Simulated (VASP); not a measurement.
Write the native input for VASP 6.6.1 that does the following.

```yaml
Task: single point
Functional: PBEsol
Potentials_or_basis: VASP PAW PBE potentials, release 64 (Ge_d, Li_sv)
Cutoff: 650 eV
k_mesh: 2 × 2 × 2
Occupations: fermi-dirac, width 0.15 eV
Spin: no spin polarisation
Dipole_correction: no
Further_INCAR_settings: ALGO = Normal; EDIFF = 1e-06; NBANDS = 128
```

The structure of LiGe16 (a cell with a defect) lies in POSCAR:

```
LiGe16
1.0
    0.0000000000      5.6600000000      5.6600000000
    5.6600000000      0.0000000000      5.6600000000
    5.6600000000      5.6600000000      0.0000000000
Ge Li
16 1
Direct
   -0.0527208481     -0.0193992933      0.0364310954
    0.1173851590      0.0920848057      0.1258657244
    0.0274469965     -0.0608038869      0.4886837456
    0.1195848057      0.0542314488      0.6800088339
    0.0097879859      0.4754240283      0.0032332155
    0.0948056537      0.5954416961      0.1634628975
    0.0196643110      0.4558833922      0.5523851590
    0.2128533569      0.5542667845      0.6313692580
    0.4973144876      0.0445053004     -0.0807420495
    0.5672349823      0.1459628975      0.1244257951
    0.4516077739      0.0592402827      0.4854946996
    0.6181625442      0.1986572438      0.5488339223
    0.4535865724      0.5126501767      0.0342402827
    0.6141872792      0.6754770318      0.0895053004
    0.5862632509      0.5637544170      0.4577120141
    0.6551590106      0.6587809187      0.6608303887
    0.9747791519      0.2854858657      0.3684187279
```

One way to write it, as run:

INCAR

```
SYSTEM = LiGe16
  PREC = Accurate
  ENCUT = 650
  EDIFF = 1E-6
  ISMEAR = -1
  SIGMA = 0.15
  LREAL = .False.
  LASPH = .True.
  NELM = 120
  ALGO = Normal
  ISIF = 2
  LWAVE = .False.
  LCHARG = .False.
  GGA = PS
  NBANDS = 128
  GGA_COMPAT = .False.
```

KPOINTS

```
regular mesh
0
Gamma
  2 2 2
  0 0 0
```

Potentials or basis: VASP PAW PBE potentials, release 64 (Ge_d, Li_sv).

Run with:

```console
$ cat potpaw_PBE.64/Ge_d/POTCAR potpaw_PBE.64/Li_sv/POTCAR > POTCAR
$ mpirun -np 1 vasp_std > vasp.out
```

Results of the run:

```
Pressure               : 2.0 GPa
Largest force          : 1.636 eV/Å
Band gap on the k mesh : zero (an odd number of electrons rules out a gap without spin polarisation)
```

Caveat: the k points lie up to 0.48 Å⁻¹ apart, too coarse for converged energies and pressures of a metal; the PAW data sets were made with another functional, which shifts forces and pressure a little; an odd number of electrons without spin polarisation forces a metal; a magnetic or distorted state may lie lower.

Wall time 19 min on 1 thread of Intel(R) Xeon(R) Platinum 8559C (Emerald Rapids), with other jobs on the host, peak memory 0.88 GiB.
